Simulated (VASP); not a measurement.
Cr:

```
Cr
1.0
     2.07633    0.00000    0.00000
    -1.03817    1.79816    0.00000
     0.00000    0.00000    3.32254
Cr
2
Direct
  0.33333 0.66667 0.25000
  0.66667 0.33333 0.75000
```

Base run:

- Program: VASP 6.6.1
- Functional: PBE
- Potentials or basis: VASP PAW PBE potentials, release 64 (Cr_sv)
- Cutoff: 600 eV
- k mesh: 17 × 17 × 9
- Occupations: fermi-dirac, width 0.1 eV
- Spin: no spin polarisation

Its results: band gap on the k mesh zero (band 14 reaches 29.43 eV, above the bottom of band 15 at 26.11 eV); pressure 523.1 GPa.

Q: The run is repeated on the same cell with these changes: potentials or basis from VASP PAW PBE potentials, release 64 (Cr_sv) to VASP PAW PBE potentials, release 64 (Cr_pv); cutoff from 600 eV to 520 eV; further incar settings from ALGO = Normal; EDIFF = 1e-06; NBANDS = 21 to ALGO = Normal; EDIFF = 1e-07; NBANDS = 19; valence electrons from 28 to 24. What comes out?

A: Band gap on the k mesh zero (band 12 reaches 24.15 eV, above the bottom of band 13 at 20.80 eV); pressure 551.9 GPa.

Caveats: the run has no spin polarisation.

Of two timed runs behind this (PBE single point; inputs of 2 atoms), the shorter took 20 s of wall time and the longer 32 s, on one MPI rank of Intel Xeon 6975P-C (Granite Rapids) or Intel Xeon Platinum 8559C (Emerald Rapids). Launch command: `mpirun -np 1 vasp_std > vasp.out`. The hosts were shared with other jobs.
